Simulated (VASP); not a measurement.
Write the native input for VASP 6.6.1 that does the following.

```
Task                   : single point
Functional             : LDA
Potentials or basis    : VASP PAW LDA potentials, release 64 (Te, Mg)
Cutoff                 : 600 eV
k mesh                 : 8 × 8 × 8
Occupations            : gaussian, width 0.01 eV
Spin                   : no spin polarisation
Dipole correction      : no
Further INCAR settings : ALGO = Normal; EDIFF = 1e-06; NBANDS = 11
```

The structure of MgTe lies in POSCAR:

```
MgTe
1.0
    0.0000000000      3.2319988239      3.2319988239
    3.2319988239      0.0000000000      3.2319988239
    3.2319988239      3.2319988239      0.0000000000
Te Mg
1 1
Direct
    0.2500000000      0.2500000000      0.2500000000
    0.0000000000      0.0000000000      0.0000000000
```

One way to write it, as run:

INCAR

```
  ALGO = Normal
  EDIFF = 1E-6
  ENCUT = 600
  GGA_COMPAT = False
  ISIF = 2
  ISMEAR = 0
  LASPH = True
  LCHARG = False
  LREAL = False
  LWAVE = False
  NBANDS = 11
  NELM = 120
  PREC = Accurate
  SIGMA = 0.01
```

KPOINTS

```
k-points
0
Gamma
  8 8 8
```

Potentials or basis: VASP PAW LDA potentials, release 64 (Te, Mg).

Launch:

```console
$ cat potpaw_LDA.64/Te/POTCAR potpaw_LDA.64/Mg/POTCAR > POTCAR
$ mpirun -np 1 vasp_std > vasp.out
```

It gave:

```yaml
Pressure: -1.6 GPa
Band_gap_on_the_k_mesh: 2.20 eV, direct
```

Caveat: spin-orbit coupling is left out, which moves the levels of the heavy elements.

It took 9.5 s on 1 thread of Intel(R) Xeon(R) 6975P-C (Granite Rapids), on a shared host, peak memory 0.2 GiB.
